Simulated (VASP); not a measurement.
Input of a VASP 6.6.1 run:

The input INCAR:

```
SYSTEM = Nb2SnSe
PREC     = Accurate       ! precision mode
ENCUT    = 500            ! plane-wave cutoff, eV
EDIFF    = 1E-6           ! SCF threshold, eV
ISMEAR   = 0              ! smearing method
SIGMA    = 0.15           ! smearing width, eV
LREAL    = .FALSE.        ! projectors in reciprocal space
LASPH    = .TRUE.         ! aspherical terms in the spheres
NELM     = 120            ! most SCF steps
ALGO     = Normal         ! electronic algorithm
ISIF     = 2              ! what is computed and relaxed
LWAVE    = .FALSE.        ! write WAVECAR
LCHARG   = .TRUE.         ! write CHGCAR
GGA      = PE             ! functional
LELF     = .TRUE.         ! ELF
LVHAR    = .TRUE.       
NBANDS   = 31             ! bands
GGA_COMPAT= .FALSE.
```

Contents of KPOINTS:

```
regular mesh
0
G
  4 4 3
  0 0 0
```

File POSCAR:

```
Nb2SnSe
1.0
    3.4221381438      0.0000000000      0.0000000000
   -1.7110690719      2.9636585678      0.0000000000
    0.0000000000      0.0000000000      7.6555427804
Nb Sn Se
2 1 1
Direct
    0.0000000000      0.0000000000      0.7273966022
    0.0000000000      0.0000000000      0.2726033978
    0.3333333333      0.6666666667      0.0000000000
    0.6666666667      0.3333333333      0.5000000000
```

Potentials or basis: VASP PAW PBE potentials, release 64 (Nb_sv, Sn_d, Se).

The run is started by

```console
$ cat potpaw_PBE.64/Nb_sv/POTCAR potpaw_PBE.64/Sn_d/POTCAR potpaw_PBE.64/Se/POTCAR > POTCAR
$ mpirun -np 1 vasp_std > vasp.out
```

**Question.** What does it give for the largest force?

**Answer.** 0.044 eV/Å.

**Question.** Predict the pressure.

**Answer.** -0.3 GPa.

**Question.** Predict the band gap on the k mesh.

**Answer.** Zero (bands 23 and 24 overlap by 0.51 eV).

Forces in eV/Å, atoms in the order of the input:
```
Nb   0.000  0.000 -0.044
Nb   0.000  0.000  0.044
Sn   0.000  0.000  0.000
Se   0.000  0.000  0.000
```

Caveat: the k points lie up to 0.53 Å⁻¹ apart, too coarse for converged energies and pressures of a metal; spin-orbit coupling is left out, which moves the levels of the heavy elements.

The PBE single point behind this (4 atoms in its input) took 49 s (wall time) on one MPI rank of Intel Xeon 8259CL. The host was shared with other jobs, which can slow a run.
